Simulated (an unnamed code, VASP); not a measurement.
Ge7I: VASP beside the unnamed code

INCAR

```
SYSTEM = Ge7I
ALGO     = Normal         ! electronic algorithm
EDIFF    = 1E-6           ! SCF threshold, eV
EDIFFG   = -0.04          ! ionic threshold
ENCUT    = 600            ! plane-wave cutoff, eV
GGA      = PE             ! functional
IBRION   = 2              ! ionic algorithm
ISIF     = 3              ! what is computed and relaxed
ISMEAR   = 0              ! smearing method
LASPH    = .TRUE.         ! aspherical terms in the spheres
LCHARG   = .FALSE.        ! write CHGCAR
LREAL    = .FALSE.        ! projectors in reciprocal space
LWAVE    = .FALSE.        ! write WAVECAR
NELM     = 100            ! most SCF steps
NSW      = 90             ! ionic steps
PREC     = Accurate       ! precision mode
SIGMA    = 0.1            ! smearing width, eV
```

Contents of KPOINTS:

```
k-points
0
G
  4 4 4
  0 0 0
```

File POSCAR:

```
Ge7I
1.0
    6.1663592500      0.0000000000      0.0000000000
    0.0000000000      6.1663592500      0.0000000000
    0.0000000000      0.0000000000      6.1663592500
Ge I
7 1
Direct
    0.2526152100      0.2526152100      0.2526152100
    0.0000000000      0.5000000000      0.5000000000
    0.5000000000      0.5000000000      0.0000000000
    0.5000000000      0.0000000000      0.5000000000
    0.7473847900      0.2526152100      0.7473847900
    0.7473847900      0.7473847900      0.2526152100
    0.2526152100      0.7473847900      0.7473847900
    0.0000000000      0.0000000000      0.0000000000
```

Input for the unnamed code:

```yaml
crystal:
  lattice:
    - [6.16635925, 0.0, 0.0]
    - [0.0, 6.16635925, 0.0]
    - [0.0, 0.0, 6.16635925]
  atoms:
    - { symbol: Ge, position: [0.25261521, 0.25261521, 0.25261521] }
    - { symbol: Ge, position: [0.0, 0.5, 0.5] }
    - { symbol: Ge, position: [0.5, 0.5, 0.0] }
    - { symbol: Ge, position: [0.5, 0.0, 0.5] }
    - { symbol: Ge, position: [0.74738479, 0.25261521, 0.74738479] }
    - { symbol: Ge, position: [0.74738479, 0.74738479, 0.25261521] }
    - { symbol: Ge, position: [0.25261521, 0.74738479, 0.74738479] }
    - { symbol: I, position: [0.0, 0.0, 0.0] }
basis:
  ecutwfc: 420
kpoints:
  mp_grid: { grid: [4, 4, 4] }
hamiltonian:
  xc: pbe
scf:
  occupations: { method: gaussian, width: 0.1 }
  lower_state_search: "off"
output:
  forces: true
  stress: true
  eigenvalues: true
relax:
  adjacent_minimum: "off"
  f_tol: 0.04
  max_steps: 70
  cell: { stress_tol: 0.4 }
```

Change from the starting cell: species swapped into the Si7Ge type (P-43m, No. 215).

Alike in both runs: task relaxation of cell and atoms; functional PBE; k mesh 4 × 4 × 4; occupations gaussian, width 0.1 eV; no spin polarisation.

|  | VASP | unnamed code |
| --- | --- | --- |
| version | VASP 6.6.1 | unnamed code |
| potentials or method | VASP PAW PBE potentials, release 64 (Ge_d, I) | scalar-relativistic, plane waves, PAW |
| plane-wave cutoff (eV) | 600 | 420 |
| valence electrons in the cell | 105 | 115 |

|  | VASP | unnamed code | unnamed code less VASP |
| --- | --- | --- | --- |
| gap on the k mesh at the Fermi level, each at its own relaxed structure (eV) | none | none | - |
| relaxed volume (Å³/atom) | 28.49 | 28.42 | -0.074 |
| relaxed length of the cell vector where the two differ most in proportion (Å) | 6.109 | 6.103 | -0.0053 |

A gap of «none» marks a metal or a gap that the smearing closes. VASP's potentials hold 105 valence electrons a cell and the unnamed code's 115, so a difference there can come from the potentials and not from the codes.

Spin-orbit coupling is off throughout.

Cost of the runs:

|  | VASP | unnamed code |
| --- | --- | --- |
| wall time | not given | 80 s |
| run on | 1 core | 1 thread |
| processor | AMD EPYC 7R43 (Zen 3) | Arm Neoverse V2 |
| launch command | `mpirun -np 1 vasp_std > vasp.out` | `dft run input.yaml --threads 1 --pin off --max-ram 2048MiB --backend cpu --events-out ev --progress --plain --runs-dir out` |

Each run was timed once on a shared host, so it is rough. The unnamed code's time covers its whole relaxation, of 5 steps. The unnamed code was a development build. These times show the scale of the cost.
